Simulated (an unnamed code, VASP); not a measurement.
## BaTiO3 in VASP and in the unnamed code

File POSCAR:

```
BaTiO3
1.0
    3.9723652307      0.0000000000      0.0000000000
    0.0000000000      3.9723652307      0.0000000000
    0.0000000000      0.0000000000      4.1122285344
Ba Ti O
1 1 3
Direct
    0.0000000000      0.0000000000     -0.0043576122
    0.5000000000      0.5000000000      0.4775258109
    0.5000000000      0.5000000000      0.0345450333
    0.5000000000      0.0000000000      0.5176433840
    0.0000000000      0.5000000000      0.5176433840
```

INCAR.step1

```
ALGO = Normal
EDIFF = 1E-5
ENCUT = 580
GGA = PE
GGA_COMPAT = F
ISIF = 2
ISMEAR = 0
KPAR = 4
LASPH = T
LCHARG = F
LREAL = F
LWAVE = T
NBANDS = 28
NELM = 120
PREC = Accurate
SIGMA = 0.01
```

Contents of INCAR.step2:

```
AEXX = 0.1
ALGO = Normal
EDIFF = 1E-6
ENCUT = 580
GGA_COMPAT = F
ISIF = 2
ISMEAR = 0
ISTART = 1
KPAR = 4
LASPH = T
LCHARG = F
LHFCALC = T
LMIXTAU = T
LREAL = F
LWAVE = F
METAGGA = R2SCAN
NBANDS = 28
NELM = 120
PREC = Accurate
PRECFOCK = Normal
SIGMA = 0.01
```

Contents of KPOINTS:

```
k-points
0
Gamma
  4 4 4
```

Input for the unnamed code:

```yaml
crystal:
  lattice:
    - [3.9723652307, 0.0, 0.0]
    - [0.0, 3.9723652307, 0.0]
    - [0.0, 0.0, 4.1122285344]
  atoms:
    - { symbol: Ba, position: [0.0, 0.0, -0.0043576122] }
    - { symbol: Ti, position: [0.5, 0.5, 0.4775258109] }
    - { symbol: O, position: [0.5, 0.5, 0.0345450333] }
    - { symbol: O, position: [0.5, 0.0, 0.517643384] }
    - { symbol: O, position: [0.0, 0.5, 0.517643384] }
kpoints:
  mp_grid: { grid: [4, 4, 4] }
  band_path:
    path:
      - [0.0, 0.0, 0.0]
      - [0.0, 0.5, 0.0]
      - [0.5, 0.5, 0.0]
      - [0.0, 0.0, 0.5]
      - [0.0, 0.5, 0.5]
      - [0.5, 0.5, 0.5]
      - [-0.5, -0.5, 0.479167]
    npoints: 1
hamiltonian:
  xc: r2scanh
scf:
  occupations: { method: fixed }
  n_extra_bands: 5
output:
  forces: true
  stress: true
  eigenvalues: true
  write_density: true
  write_potential: true
  elf: true
  volumetric_format: npy
```

Alike in both runs: task single point; functional r2SCANh; k mesh 4 × 4 × 4; no spin polarisation.

```csv
,VASP,unnamed code
version,VASP 6.6.1,unnamed code
potentials or method,"VASP PAW PBE potentials, release 64 (Ba_sv, Ti_sv, O)","plane waves, PAW"
plane-wave cutoff (eV),580,500
occupations,"gaussian, width 0.01 eV",fixed
valence electrons in the cell,40,40
```

VASP gave:

| Item | Value |
| --- | --- |
| gap on the k mesh at the Fermi level (eV) | 3.04 |
| pressure (GPa) | 0.2 |
| traceless stress, the component that is largest in VASP (GPa) | 0.07 |
| rms of the force components (eV/Å) | 0.010 |

Problem. Which values does the unnamed code return?

Solution. gap on the k mesh at the Fermi level (eV): 3.05; pressure (GPa): -1.5; traceless stress, the component that is largest in VASP (GPa): -0.03; rms of the force components (eV/Å): 0.061.

VASP's potentials were made for PBE, not for r2SCANh. Atom by atom the forces differ by 0.058 eV/Å (rms over components). The unnamed code's warnings: stress exchange threshold loose, stress scf threshold loose.

Spin-orbit coupling is off throughout.

Run times:

- unnamed code: 94 s of wall time on 4 threads of an Arm Neoverse N1, started by `dft run input.yaml --threads 4 --pin off --max-ram 7372MiB --backend cpu --events-out ev --progress --plain --runs-dir out`.

Each run was timed once on a shared host, so it is rough. A time includes anything else that the run computed. The unnamed code was a development build.
